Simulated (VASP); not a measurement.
Runs of VASP 6.6.1 on TiO. The structure is hexagonal, space group P-6m2 (No. 187). Conventional cell: a = 3.009 Å, b = 3.009 Å, c = 2.937 Å, α = 90.00°, β = 90.00°, γ = 120.00°. Within 3.1 Å of Ti (site symmetry -6m2) lie 6 O at 2.27 Å and 8 Ti at 2.94 to 3.01 Å. O (site symmetry -6m2) has 6 Ti at 2.27 Å and 8 O at 2.94 to 3.01 Å within 3.1 Å. 

```tsv
spin	fixed moment (μB)	pressure (GPa)	moment (μB)
collinear	1.5	(a)	1.50
collinear	1.0	-30.8	1.00
off	-	-36.6	-
collinear	2.0	-19.0	2.00
```

Alike in all rows: task single point; level LDA+U; potentials or basis VASP PAW LDA potentials, release 64 (Ti_sv, O); Ti d U = 1.0 eV; cell as given; k mesh 7 × 7 × 6; cutoff (eV) 600; smearing gaussian 0.05 eV.

Task: Estimate the missing entries.

Result: (a) -25.8.

Caveats: the cell stands under tension (at least some runs); the total moment is fixed, so each spin has its own Fermi level and the state may be an excited one (at least some runs); U without spin polarisation on a metal has little footing (at least some runs); the stress differs along the axes, from -23 to -17 GPa (at least some runs).

Cost: 4 timed runs behind this (LDA+U single point; inputs of 2 atoms) needed 8.5 to 30 s of wall time each, on one MPI rank of Intel Xeon (Emerald Rapids) or Intel Xeon 8481C. Launch command: `mpirun -np 1 vasp_std > vasp.out`. The hosts were shared with other jobs, which can slow a run.
